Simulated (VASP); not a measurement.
# Mg2Ge (Fm-3m) in VASP: elastic constants with LDA

Aim: the elastic constants of Mg2Ge with LDA.

Program: VASP 6.6.1. These are calculated values, not measurements. Logs are shortened: lines on timing, memory, paths and dates and some standing lists are left out, and cuts for length are marked.

## (1) The cell of the first run

Symmetry: Fm-3m, No. 225, cubic system. The conventional cell has a = 6.078 Å, b = 6.078 Å, c = 6.078 Å, α = 90.00°, β = 90.00°, γ = 90.00°. Within 3.5 Å of Mg (site symmetry -43m) lie 4 Ge at 2.63 Å and 6 Mg at 3.04 Å. Within 3.5 Å of Ge (site symmetry m-3m) lie 8 Mg at 2.63 Å.

## (2) Elastic constants, LDA

File INCAR:

```
SYSTEM = Mg2Ge
PREC = Accurate ; ENCUT = 600
EDIFF = 1E-8 ; ISMEAR = -1
SIGMA = 0.1 ; LREAL = .FALSE.
LASPH = .TRUE. ; NELM = 120
ALGO = Normal ; ISIF = 3
LWAVE = .FALSE. ; LCHARG = .TRUE.
IBRION = 6 ; NFREE = 2
POTIM = 0.015 ; NSW = 1
GGA_COMPAT = .FALSE.
```

File KPOINTS:

```
Automatic mesh
0
G
  12 12 12
  0 0 0
```

File POSCAR:

```
Mg2Ge
1.0
    0.0000000000      3.0391510959      3.0391510959
    3.0391510959      0.0000000000      3.0391510959
    3.0391510959      3.0391510959      0.0000000000
Mg Ge
2 1
Direct
    0.2500000000      0.2500000000      0.2500000000
    0.7500000000      0.7500000000      0.7500000000
    0.0000000000      0.0000000000      0.0000000000
```

Potentials or basis: VASP PAW LDA potentials, release 64 (Mg, Ge_d).

Run with:

```sh
$ cat potpaw_LDA.64/Mg/POTCAR potpaw_LDA.64/Ge_d/POTCAR > POTCAR
$ mpirun -np 1 vasp_std > vasp.out
```

OUTCAR:

```text
SYSTEM = Mg2Ge
   PREC = Accurate
   ENCUT = 600
   EDIFF = 1E-8
   ISMEAR = -1
   LREAL = .FALSE.
   LASPH = .TRUE.
   NELM = 120
   ISIF = 3
   IBRION = 6
   NFREE = 2
   POTIM = 0.015
   NSW = 1

 ion  position               nearest neighbor table
   1  0.250  0.250  0.250-   3 2.63   3 2.63   3 2.63   3 2.63   2 3.04   2 3.04   2 3.04   2 3.04
                             2 3.04   2 3.04
   2  0.750  0.750  0.750-   3 2.63   3 2.63   3 2.63   3 2.63   1 3.04   1 3.04   1 3.04   1 3.04
                             1 3.04   1 3.04
   3  0.000  0.000  0.000-   1 2.63   2 2.63   2 2.63   2 2.63   2 2.63   1 2.63   1 2.63   1 2.63

  LATTYP: Found a face centered cubic cell.
 ALAT       =     6.0783021918

  Lattice vectors:

 A1 = (   0.0000000000,   3.0391510959,   3.0391510959)
 A2 = (   3.0391510959,   0.0000000000,   3.0391510959)
 A3 = (   3.0391510959,   3.0391510959,   0.0000000000)

Analysis of symmetry for initial positions (statically):
=====================================================================
 Subroutine PRICEL returns:
 Original cell was already a primitive cell.

 Routine SETGRP: Setting up the symmetry group for a
 face centered cubic supercell.

 Subroutine GETGRP returns: Found 48 space group operations
 (whereof 48 operations were pure point group operations)
 out of a pool of 48 trial point group operations.

The static configuration has the point symmetry O_h .

Analysis of symmetry for dynamics (positions and initial velocities):
=====================================================================
 Subroutine PRICEL returns:
 Original cell was already a primitive cell.

 Routine SETGRP: Setting up the symmetry group for a
 face centered cubic supercell.

 Subroutine GETGRP returns: Found 48 space group operations
 (whereof 48 operations were pure point group operations)
 out of a pool of 48 trial point group operations.

The dynamic configuration has the point symmetry O_h .

 Subroutine INISYM returns: Found 48 space group operations
 (whereof 48 operations are pure point group operations),
 and found     1 'primitive' translations

----------------------------------------------------------------------------------------

                                     Primitive cell

  volume of cell :      56.1419

  direct lattice vectors                    reciprocal lattice vectors
     0.000000000  3.039151096  3.039151096    -0.164519625  0.164519625  0.164519625
     3.039151096  0.000000000  3.039151096     0.164519625 -0.164519625  0.164519625
     3.039151096  3.039151096  0.000000000     0.164519625  0.164519625 -0.164519625

  length of vectors
     4.298008698  4.298008698  4.298008698     0.284956350  0.284956350  0.284956350

  position of ions in fractional coordinates (direct lattice)
     0.250000000  0.250000000  0.250000000
     0.750000000  0.750000000  0.750000000
     0.000000000  0.000000000  0.000000000

  ion indices of the primitive-cell ions
   primitive index   ion index
                 1           1
                 2           2
                 3           3

----------------------------------------------------------------------------------------

 KPOINTS: Automatic mesh

Automatic generation of k-mesh.
 Grid dimensions read from file:
 generate k-points for:   12   12   12

 Generating k-lattice:

  Cartesian coordinates                     Fractional coordinates (reciprocal lattice)
[... 115 lines left out ...]
  --------------------------------------------------------------------------------------
  -------------------------------------------------------------------------------------
  Total        2.3060880      2.3060880      2.3060880      0.0000000      0.0000000     -0.0000000
  in kB       65.8111660     65.8111660     65.8111660      0.0000000      0.0000000     -0.0000000
  external PRESSURE =      65.8111660 kB  Pullay stress =       0.0000000 kB
[... 92 lines left out ...]
  FREE ENERGIE OF THE ION-ELECTRON SYSTEM (eV)
  ---------------------------------------------------
  free  energy   TOTEN  =        -9.7502283386 eV

  energy  without entropy=       -9.7444713197  energy(sigma->0) =       -9.74734983

[... ionic steps 4 to 14 ...]

--------------------------------------- Ionic step       15  -------------------------------------------

 number of electron      18.0000008 magnetization

------------------------ aborting loop because EDIFF is reached ----------------------------------------
[... 69 lines left out ...]
--------------------------------------- Ionic step       17  -------------------------------------------

 number of electron      18.0000003 magnetization

 Free energy of the ion-electron system (eV)
  ---------------------------------------------------
  ext. energy  EPLUGINS =         0.00000000
  ---------------------------------------------------
  free energy    TOTEN  =        -9.79023230 eV

  energy without entropy =       -9.78464952  energy(sigma->0) =       -9.78744091

 E-fermi :   4.3681     XC(G=0):  -9.8974

 val. band max:        4.2648771622   @ k =   0.0000   0.5000   0.5000
 cond. band min:       4.4694697561   @ k =   0.4167   0.4167   0.0000
 fundamental gap:      0.2045925939
 Fermi energy:         4.3680532510

 k-point     1 :       0.0000    0.0000    0.0000
  band No.  band energies     occupation
      1     -19.5139      2.00000
      2     -19.5139      2.00000
      3     -19.5139      2.00000
      4     -19.4873      2.00000
      5     -19.4873      2.00000
      6      -6.1737      2.00000
      7       4.2630      1.48160
      8       4.2630      1.48160
      9       4.2634      1.48022
     10       6.0568      0.00000
     11       7.4048      0.00000
     12       7.4050      0.00000
     13       7.4050      0.00000
[... 354 lines left out ...]
  band No.  band energies     occupation
      1     -19.5133      2.00000
      2     -19.5122      2.00000
      3     -19.5115      2.00000
      4     -19.4872      2.00000
      5     -19.4868      2.00000
      6      -4.5410      2.00000
      7      -0.7719      2.00000
      8       1.9150      2.00000
      9       3.1431      1.99999
     10       6.1015      0.00000
     11       7.8126      0.00000
     12       8.0961      0.00000
     13      10.5707      0.00000

 [... further k-points ...]
[... 5 lines left out ...]
  --------------------------------------------------------------------------------------
  -------------------------------------------------------------------------------------
  Total        2.3097358      2.3125118      2.3125118      0.0000000      0.0000000      0.0000000
  in kB       65.9152675     65.9944886     65.9944886      0.0000000      0.0000000      0.0000000
  external PRESSURE =      65.9680816 kB  Pullay stress =       0.0000000 kB
[... 18 lines left out ...]
  FREE ENERGIE OF THE ION-ELECTRON SYSTEM (eV)
  ---------------------------------------------------
  free  energy   TOTEN  =        -9.7902322969 eV

  energy  without entropy=       -9.7846495163  energy(sigma->0) =       -9.78744091

 INTERNAL STRAIN TENSORS FROM STRAINED CELLS
 ============================================

 INTERNAL STRAIN TENSOR FOR ION    1 for displacements in x,y,z  (eV/Angst):
          X           Y           Z          XY          YZ          ZX
  --------------------------------------------------------------------------------
  x     0.00000     0.00000     0.00000     0.00000    -3.64583     0.00000
  y     0.00000    -0.00000     0.00000     0.00000     0.00000    -3.64609
  z     0.00000    -0.00000     0.00000    -3.64595     0.00000    -0.00000

 INTERNAL STRAIN TENSORS FROM DISPLACED ATOMS
 ============================================

 INTERNAL STRAIN TENSOR FOR ION    1 for displacements in x,y,z  (eV/Angst):
          X           Y           Z          XY          YZ          ZX
  --------------------------------------------------------------------------------
  x     0.00000     0.00000     0.00000     0.00000    -3.67929     0.00000
  y    -0.00000     0.00000    -0.00000     0.00000     0.00000    -3.67929
  z     0.00000     0.00000     0.00000    -3.67929     0.00000     0.00000

 INTERNAL STRAIN TENSOR FOR ION    3 for displacements in x,y,z  (eV/Angst):
          X           Y           Z          XY          YZ          ZX
  --------------------------------------------------------------------------------
  x     0.00000     0.00000     0.00000     0.00000     0.00000     0.00000
  y     0.00000     0.00000     0.00000     0.00000     0.00000     0.00000
  z     0.00000     0.00000     0.00000     0.00000     0.00000     0.00000

 Eigenvectors and eigenvalues of the dynamical matrix
 ----------------------------------------------------

   1 f  =    8.882123 THz    55.808022 2PiTHz  296.275720 cm-1    36.733491 meV
             X         Y         Z           dx          dy          dz
      1.519576  1.519576  1.519576     0.668005    0.223392   -0.062175
      4.558727  4.558727  4.558727    -0.668005   -0.223392    0.062175
      0.000000  0.000000  0.000000    -0.000000    0.000000    0.000000
[... 43 lines left out ...]
   9 f/i=    0.009975 THz     0.062676 2PiTHz    0.332737 cm-1     0.041254 meV
             X         Y         Z           dx          dy          dz
      1.519576  1.519576  1.519576    -0.028999    0.373787    0.246096
      4.558727  4.558727  4.558727    -0.028999    0.373787    0.246096
      0.000000  0.000000  0.000000    -0.049994    0.644404    0.424266

--------------------------------------------------------------------------------------------------------

 ELASTIC MODULI CONTR FROM IONIC RELAXATION (kBar)
 Direction    XX          YY          ZZ          XY          YZ          ZX
 --------------------------------------------------------------------------------
 XX          -0.0000     -0.0000     -0.0000      0.0000      0.0000     -0.0000
 YY          -0.0000     -0.0000      0.0000      0.0000      0.0000      0.0000
 ZZ          -0.0000      0.0000     -0.0000      0.0000      0.0000     -0.0000
 XY           0.0000      0.0000      0.0000    -98.4816      0.0000      0.0000
 YZ           0.0000      0.0000      0.0000      0.0000    -98.4816      0.0000
 ZX          -0.0000      0.0000     -0.0000      0.0000      0.0000    -98.4816
 --------------------------------------------------------------------------------

 TOTAL ELASTIC MODULI (kBar)
 Direction    XX          YY          ZZ          XY          YZ          ZX
 --------------------------------------------------------------------------------
 XX        1478.8211    408.4702    408.4702     -0.0000      0.0000      0.0000
 YY         408.4702   1478.8211    408.4702      0.0000     -0.0000     -0.0000
 ZZ         408.4702    408.4702   1478.8211     -0.0000      0.0000     -0.0000
 XY          -0.0000      0.0000     -0.0000    569.9970      0.0000      0.0000
 YZ           0.0000     -0.0000      0.0000      0.0000    569.9970      0.0000
 ZX           0.0000     -0.0000     -0.0000      0.0000      0.0000    569.9970
 --------------------------------------------------------------------------------
```

Wall time 37 min (1 thread of Intel Xeon Platinum 8259CL at 2.50GHz (Skylake/Cascade Lake), shared host); peak memory 0.8 GiB.

Results:

```
Elastic constants C11, C12, C44 : 154, 47, 57 GPa
Voigt bulk modulus              : 83 GPa
Highest phonon frequency at Γ   : 296 cm⁻¹
```

Phonon frequencies in cm⁻¹ (negative: imaginary):
| q point | frequencies |
| --- | --- |
| (0.000, 0.000, 0.000) | 0 0 0 264 264 264 296 296 296 |

Elastic tensor in Voigt notation (GPa, in the Cartesian axes of the cell as first typed):
```
154  47  47   0   0   0
 47 154  47   0   0   0
 47  47 154   0   0   0
  0   0   0  57   0   0
  0   0   0   0  57   0
  0   0   0   0   0  57
```

Clamped-ion elastic tensor (GPa):
```
154  47  47   0   0   0
 47 154  47   0   0   0
 47  47 154   0   0   0
  0   0   0  67   0   0
  0   0   0   0  67   0
  0   0   0   0   0  67
```

Pressure term: the cell is under a pressure of 6.6 GPa, the mean of the first three numbers on the first "in kB" line of OUTCAR. With IBRION = 6, VASP's tables follow a convention in which the nine constants of the upper-left block (C11, C12, …, C33) lack the cell's pressure, while stability, moduli and sound speeds follow from the slopes of stress against strain, which include it. So 6.6 GPa was added to those nine, and the others, such as C44, are unchanged. That makes C11 154 GPa in place of 148, and the Voigt bulk modulus 83 GPa in place of 77. The table in the OUTCAR excerpt is as VASP printed it.

Caveat: the cell is under stress, which shifts elastic constants.
